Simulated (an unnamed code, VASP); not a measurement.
## Nb: VASP beside the unnamed code

```xyz
3
Lattice="1.5607 0.9011 7.5427 -1.5607 0.9011 7.5427 0.0000 -1.8021 7.5427" Properties=species:S:1:pos:R:3 pbc="T T T"
Nb    0.0000    0.0000    0.0000
Nb    0.0000    0.0000    5.0284
Nb    0.0000    0.0000   17.5996
```

Alike in both runs: task relaxation of cell and atoms; functional PBEsol; k mesh 6 × 6 × 6; occupations gaussian, width 0.1 eV; no spin polarisation.

```csv
,VASP,unnamed code
version,VASP 6.6.1,unnamed code
potentials or method,"VASP PAW PBE potentials, release 64 (Nb_sv), cutoff 600 eV","scalar-relativistic, plane waves, PAW"
valence electrons in the cell,39,39
```

|  | VASP | unnamed code | unnamed code less VASP |
| --- | --- | --- | --- |
| gap on the k mesh at the Fermi level, each at its own relaxed structure (eV) | none | none | - |
| relaxed volume (Å³/atom) | 17.87 | 17.86 | -0.011 |
| relaxed cell length with the largest relative difference (Å) | 8.002 | 7.993 | -0.0092 |

VASP's potentials were made for PBE, not for PBEsol. A gap of «none» marks a metal or a gap that the smearing closes.

The k mesh is coarse, so the values compare programs but aren't converged. Noted on VASP's run: the volume moved by over 15 %.
